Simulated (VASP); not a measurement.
# Zn3S4 (Pm-3m) in VASP: relaxation of cell and atoms with PBE

Aim: the relaxation of cell and atoms of Zn3S4 with PBE.

Everything below comes from runs of VASP 6.6.1. Logs are shortened: lines on timing, memory, paths and dates and some standing lists are left out, and cuts for length are marked.

## 1. The cell of the first run

It takes space group Pm-3m (No. 221, cubic). The conventional cell has a = 5.093 Å, b = 5.093 Å, c = 5.093 Å, α = 90.00°, β = 90.00°, γ = 90.00°. Within 3.4 Å of Zn (site symmetry 4/mmm) lie 6 S at 2.55 Å. S (site symmetry 4/mmm) has 4 Zn at 2.55 Å within 3.4 Å. S (site symmetry m-3m) has 6 Zn at 2.55 Å within 3.4 Å.

The cell was generated, and may not be a known phase.

## 2. Relaxation of cell and atoms, PBE

INCAR reads:

```
SYSTEM = Zn3S4
ALGO = Normal
EDIFF = 1E-7
EDIFFG = -0.08
ENCUT = 500
GGA = PE
GGA_COMPAT = .False.
IBRION = 2
ISIF = 3
ISMEAR = 0
LASPH = .True.
LCHARG = .False.
LREAL = .False.
LWAVE = .False.
NELM = 120
NELMIN = 4
NSW = 36
PREC = Accurate
SIGMA = 0.2
```

KPOINTS reads:

```
k-points
0
Gamma
  3 3 3
  0 0 0
```

POSCAR reads:

```
Zn3S4
1.0
    5.0927125600      0.0000000000      0.0000000000
    0.0000000000      5.0927125600      0.0000000000
    0.0000000000      0.0000000000      5.0927125600
Zn S
3 4
Direct
    0.5000000000      0.0000000000      0.0000000000
    0.0000000000      0.5000000000      0.0000000000
    0.0000000000      0.0000000000      0.5000000000
    0.0000000000      0.5000000000      0.5000000000
    0.5000000000      0.0000000000      0.5000000000
    0.5000000000      0.5000000000      0.0000000000
    0.0000000000      0.0000000000      0.0000000000
```

Potentials or basis: VASP PAW PBE potentials, release 64 (Zn, S).

Launch:

```
cat potpaw_PBE.64/Zn/POTCAR potpaw_PBE.64/S/POTCAR > POTCAR
mpirun -np 1 vasp_std > vasp.out
```

OUTCAR:

```text
SYSTEM = Zn3S4
   EDIFF = 1E-7
   EDIFFG = -0.08
   ENCUT = 500
   GGA = PE
   IBRION = 2
   ISIF = 3
   ISMEAR = 0
   LASPH = .True.
   LREAL = .False.
   NELM = 120
   NELMIN = 4
   NSW = 36
   PREC = Accurate

 ion  position               nearest neighbor table
   1  0.500  0.000  0.000-   5 2.55   6 2.55   7 2.55   5 2.55   6 2.55   7 2.55
   2  0.000  0.500  0.000-   4 2.55   6 2.55   7 2.55   4 2.55   7 2.55   6 2.55
   3  0.000  0.000  0.500-   4 2.55   5 2.55   7 2.55   7 2.55   4 2.55   5 2.55
   4  0.000  0.500  0.500-   2 2.55   3 2.55   2 2.55   3 2.55
   5  0.500  0.000  0.500-   1 2.55   3 2.55   1 2.55   3 2.55
   6  0.500  0.500  0.000-   1 2.55   2 2.55   1 2.55   2 2.55
   7  0.000  0.000  0.000-   1 2.55   2 2.55   3 2.55   3 2.55   2 2.55   1 2.55

  LATTYP: Found a simple cubic cell.
 ALAT       =     5.0927125600

  Lattice vectors:

 A1 = (   5.0927125600,   0.0000000000,   0.0000000000)
 A2 = (   0.0000000000,   5.0927125600,   0.0000000000)
 A3 = (   0.0000000000,   0.0000000000,   5.0927125600)

Analysis of symmetry for initial positions (statically):
=====================================================================
 Subroutine PRICEL returns:
 Original cell was already a primitive cell.

 Routine SETGRP: Setting up the symmetry group for a
 simple cubic supercell.

 Subroutine GETGRP returns: Found 48 space group operations
 (whereof 48 operations were pure point group operations)
 out of a pool of 48 trial point group operations.

The static configuration has the point symmetry O_h .

Analysis of symmetry for dynamics (positions and initial velocities):
=====================================================================
 Subroutine PRICEL returns:
 Original cell was already a primitive cell.

 Routine SETGRP: Setting up the symmetry group for a
 simple cubic supercell.

 Subroutine GETGRP returns: Found 48 space group operations
 (whereof 48 operations were pure point group operations)
 out of a pool of 48 trial point group operations.

The dynamic configuration has the point symmetry O_h .

 Subroutine INISYM returns: Found 48 space group operations
 (whereof 48 operations are pure point group operations),
 and found     1 'primitive' translations

----------------------------------------------------------------------------------------

                                     Primitive cell

  volume of cell :     132.0832

  direct lattice vectors                    reciprocal lattice vectors
     5.092712560  0.000000000  0.000000000     0.196359011  0.000000000  0.000000000
     0.000000000  5.092712560  0.000000000     0.000000000  0.196359011  0.000000000
     0.000000000  0.000000000  5.092712560     0.000000000  0.000000000  0.196359011

  length of vectors
     5.092712560  5.092712560  5.092712560     0.196359011  0.196359011  0.196359011

  position of ions in fractional coordinates (direct lattice)
     0.500000000  0.000000000  0.000000000
     0.000000000  0.500000000  0.000000000
     0.000000000  0.000000000  0.500000000
     0.000000000  0.500000000  0.500000000
     0.500000000  0.000000000  0.500000000
     0.500000000  0.500000000  0.000000000
     0.000000000  0.000000000  0.000000000

  ion indices of the primitive-cell ions
   primitive index   ion index
                 1           1
                 2           2
                 3           3
                 4           4
                 5           5
                 6           6
                 7           7

[... 62 lines left out ...]
   NUPDOWN=      -1.0000    fix difference up-down
   EMIN   =  10.00;   EMAX   =-10.00  energy-range for DOS
   EFERMI =   0.00;   METHOD = LEGACY
   ISMEAR =     0;   SIGMA  =   0.20  broadening in eV -4-tet -1-fermi 0-gaus
   EFERMI_NEDOS =   21; number of points for ismear=-14 and -15
   IALGO  =     38    algorithm
   IMIX   =      4    mixing-type and parameters
     AMIX     =   0.40;   BMIX     =  1.00
     AMIX_MAG =   1.60;   BMIX_MAG =  1.00
  volume/ion in A,a.u.               =      18.87       127.33
  Fermi-wavevector in a.u.,A,eV,Ry     =   1.258470  2.378163 21.548171  1.583746
  Thomas-Fermi vector in A             =   2.392078
   LORBIT       =      0    0 simple, 1 ext, 2 COOP (PROOUT), +10 PAW based schemes
   GGA     = PE    functional components
   LHFCALC =     F    Hartree Fock is set to
   AEXX    =    0.0000 exact exchange contribution
   IVDW    =     0    specifies the selected vdW correction
   LEPSILON=     F    determine dielectric tensor
   LRPA    =     F    only Hartree local field effects (RPA)
 conjugate gradient relaxation of ions
 non-spin polarized calculation
 Gauss-broadening in eV      SIGMA  =   0.20
  energy-cutoff  :      500.00
  volume of cell :      132.08
 maximum number of plane-waves:      3407
 NGX is ok and might be reduce to    40

--------------------------------------- Ionic step        1  -------------------------------------------

 number of electron      59.9999985 magnetization

 Free energy of the ion-electron system (eV)
  ---------------------------------------------------
  ext. energy  EPLUGINS =         0.00000000
  ---------------------------------------------------
  free energy    TOTEN  =       -20.86986740 eV

  energy without entropy =      -20.80205656  energy(sigma->0) =      -20.83596198

------------------------ aborting loop because EDIFF is reached ----------------------------------------

  FORCE on cell =-STRESS in cart. coord.  units (eV):
  Direction    XX          YY          ZZ          XY          YZ          ZX
  --------------------------------------------------------------------------------------
  -------------------------------------------------------------------------------------
  Total       -2.9636334     -2.9636334     -2.9636334      0.0000000     -0.0000000      0.0000000
  in kB      -35.9490631    -35.9490631    -35.9490631      0.0000000     -0.0000000      0.0000000
  external PRESSURE =     -35.9490631 kB  Pullay stress =       0.0000000 kB

 VOLUME and BASIS-vectors are now :
 -----------------------------------------------------------------------------
  energy-cutoff  :      500.00
  volume of cell :      132.08
      direct lattice vectors                 reciprocal lattice vectors
     5.092712560  0.000000000  0.000000000     0.196359011  0.000000000  0.000000000
     0.000000000  5.092712560  0.000000000     0.000000000  0.196359011  0.000000000
     0.000000000  0.000000000  5.092712560     0.000000000  0.000000000  0.196359011

 POSITION                                       TOTAL-FORCE (eV/Angst)
 -----------------------------------------------------------------------------------
      2.54636      0.00000      0.00000         0.000000      0.000000      0.000000
      0.00000      2.54636      0.00000         0.000000      0.000000      0.000000
      0.00000      0.00000      2.54636         0.000000      0.000000      0.000000
      0.00000      2.54636      2.54636         0.000000      0.000000      0.000000
      2.54636      0.00000      2.54636         0.000000      0.000000      0.000000
      2.54636      2.54636      0.00000         0.000000      0.000000      0.000000
      0.00000      0.00000      0.00000         0.000000      0.000000      0.000000
 -----------------------------------------------------------------------------------
    total drift:                               -0.000000      0.000000     -0.000000

  FREE ENERGIE OF THE ION-ELECTRON SYSTEM (eV)
  ---------------------------------------------------
  free  energy   TOTEN  =       -20.8698674015 eV

  energy  without entropy=      -20.8020565587  energy(sigma->0) =      -20.83596198

--------------------------------------- Ionic step        2  -------------------------------------------

 number of electron      60.0000068 magnetization

 Free energy of the ion-electron system (eV)
  ---------------------------------------------------
  ext. energy  EPLUGINS =         0.00000000
  ---------------------------------------------------
  free energy    TOTEN  =       -20.95099744 eV

  energy without entropy =      -20.89193295  energy(sigma->0) =      -20.92146519

 E-fermi :   3.3308     XC(G=0): -10.3957

 val. band max:        3.2527626212   @ k =   0.0000   0.0000   0.0000
 cond. band min:       3.4034289144   @ k =   0.0000   0.0000   0.0000
 fundamental gap:      0.1506662932
 Fermi energy:         3.3307537234

 k-point     1 :       0.0000    0.0000    0.0000
  band No.  band energies     occupation
      1     -10.4931      2.00000
      2      -8.6432      2.00000
      3      -8.4000      2.00000
      4      -8.4000      2.00000
      5      -3.0912      2.00000
      6      -3.0912      2.00000
[... 145 lines left out ...]
     35       9.5731      0.00000
     36       9.7185      0.00000

------------------------ aborting loop because EDIFF is reached ----------------------------------------

  FORCE on cell =-STRESS in cart. coord.  units (eV):
  Direction    XX          YY          ZZ          XY          YZ          ZX
  --------------------------------------------------------------------------------------
  -------------------------------------------------------------------------------------
  Total        0.4357187      0.4357187      0.4357187      0.0000000     -0.0000000      0.0000000
  in kB        5.6228429      5.6228429      5.6228429      0.0000000     -0.0000000      0.0000000
  external PRESSURE =       5.6228429 kB  Pullay stress =       0.0000000 kB

 VOLUME and BASIS-vectors are now :
 -----------------------------------------------------------------------------
  energy-cutoff  :      500.00
  volume of cell :      124.15
      direct lattice vectors                 reciprocal lattice vectors
     4.988694966  0.000000000  0.000000000     0.200453226 -0.000000000  0.000000000
     0.000000000  4.988694966  0.000000000    -0.000000000  0.200453226  0.000000000
    -0.000000000 -0.000000000  4.988694966    -0.000000000 -0.000000000  0.200453226

 POSITION                                       TOTAL-FORCE (eV/Angst)
 -----------------------------------------------------------------------------------
      2.49435      0.00000      0.00000        -0.000000      0.000000      0.000000
      0.00000      2.49435      0.00000        -0.000000      0.000000      0.000000
     -0.00000     -0.00000      2.49435        -0.000000      0.000000      0.000000
     -0.00000      2.49435      2.49435         0.000000      0.000000      0.000000
      2.49435     -0.00000      2.49435        -0.000000     -0.000000      0.000000
      2.49435      2.49435      0.00000        -0.000000      0.000000      0.000000
      0.00000      0.00000      0.00000        -0.000000      0.000000      0.000000
 -----------------------------------------------------------------------------------
    total drift:                               -0.000000      0.000000     -0.000000

  FREE ENERGIE OF THE ION-ELECTRON SYSTEM (eV)
  ---------------------------------------------------
  free  energy   TOTEN  =       -20.9509974394 eV

  energy  without entropy=      -20.8919329470  energy(sigma->0) =      -20.92146519

 reached required accuracy - stopping structural energy minimisation
```

Run time: 59 s. Hardware: 1 thread of Intel Xeon (Emerald Rapids), shared host; peak memory 0.24 GiB.

Results:

```yaml
Free_energy: -20.9510 eV
Relaxed_volume: 17.74 Å³/atom
Relaxed_cell: a = 4.989 Å, b = 4.989 Å, c = 4.989 Å, α = 90.00°, β = 90.00°, γ = 90.00°
Space_group_after_relaxing_to_0.1_Å: Pm-3m (No. 221)
Energy_gained_by_relaxing: 11.6 meV/atom
Ionic_steps: 2
Pressure_after_relaxing: 0.6 GPa
Band_gap_on_the_k_mesh: zero (bands 30 and 31 overlap by 0.47 eV)
```

The path:
```tsv
step	energy change (eV)	largest force (eV/Å)	pressure (GPa)	volume (Å³)
1	0.0000	0.0000	-3.59	132.08
2	-0.0811	0.0000	0.56	124.15
```

Final structure:
```
Zn S
1.0
     4.98869    0.00000    0.00000
     0.00000    4.98869    0.00000
     0.00000    0.00000    4.98869
Zn S
3 4
Direct
  0.50000 0.00000 0.00000
  0.00000 0.50000 0.00000
  0.00000 0.00000 0.50000
  0.00000 0.50000 0.50000
  0.50000 0.00000 0.50000
  0.50000 0.50000 0.00000
  0.00000 0.00000 0.00000
```

Caveat: the k points lie up to 0.42 Å⁻¹ apart in the final cell; semilocal functionals underestimate gaps, and a narrow one can read as zero.

The gap in the log of VASP goes by the Fermi energy; the results here count the filled bands.